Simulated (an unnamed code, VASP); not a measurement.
**As: VASP beside the unnamed code**

POSCAR

```
As
1.0
    2.9171371181      0.0000000000      0.0000000000
   -1.4585685590      2.5263148506      0.0000000000
    0.0000000000      0.0000000000      2.7256999947
As
1
Direct
    0.0000000000      0.0000000000      0.0000000000
```

The input INCAR.step1:

```
SYSTEM = As
PREC = Accurate
ENCUT = 600
ISMEAR = 0
SIGMA = 0.1
LREAL = .False.
LASPH = .True.
NELM = 80
GGA = PE
ALGO = Normal
EDIFF = 1E-4
LWAVE = .True.
LCHARG = .False.
```

INCAR.step2

```
SYSTEM = As
PREC = Accurate
ENCUT = 600
EDIFF = 1E-6
ISMEAR = 0
SIGMA = 0.1
LREAL = .False.
LASPH = .True.
NELM = 80
ALGO = Normal
ISIF = 3
LWAVE = .False.
LCHARG = .False.
METAGGA = R2SCAN
LMIXTAU = .True.
IBRION = 2
NSW = 100
EDIFFG = -0.01
ISTART = 1
```

Contents of KPOINTS:

```
regular mesh
0
Gamma
  21 21 20
  0 0 0
```

Input for the unnamed code:

```yaml
crystal:
  lattice:
    - [2.9171371181, 0.0, 0.0]
    - [-1.458568559, 2.5263148506, 0.0]
    - [0.0, 0.0, 2.7256999947]
  atoms:
    - { symbol: As, position: [0.0, 0.0, 0.0] }
basis:
  ecutwfc: 500
kpoints:
  mp_grid: { grid: [21, 21, 20] }
hamiltonian:
  xc: r2scan
scf:
  occupations: { method: gaussian, width: 0.1 }
output:
  forces: true
  stress: true
  eigenvalues: true
relax:
  adjacent_minimum: "off"
  f_tol: 0.01
  max_steps: 80
  cell: { stress_tol: 0.05 }
```

Alike in both runs: task relaxation of cell and atoms; functional r2SCAN; k mesh 21 × 21 × 20; occupations gaussian, width 0.1 eV; no spin polarisation.

```csv
,VASP,unnamed code
version,VASP 6.6.1,unnamed code
potentials or method,"VASP PAW PBE potentials, release 64 (As)","scalar-relativistic, plane waves, PAW"
plane-wave cutoff (eV),600,500
valence electrons in the cell,5,15
```

```tsv
	VASP	unnamed code	unnamed code less VASP
gap on the k mesh at the Fermi level, each at its own relaxed structure (eV)	none	none	-
relaxed volume (Å³/atom)	19.65	19.67	+0.012
relaxed length of the cell vector where the two differ most in proportion (Å)	2.887	2.888	+0.0009
```

VASP's potentials were made for PBE, not for r2SCAN. A gap of «none» marks a metal or a gap that the smearing closes. VASP's potentials hold 5 valence electrons a cell and the unnamed code's 15, so a difference there can come from the potentials and not from the codes.
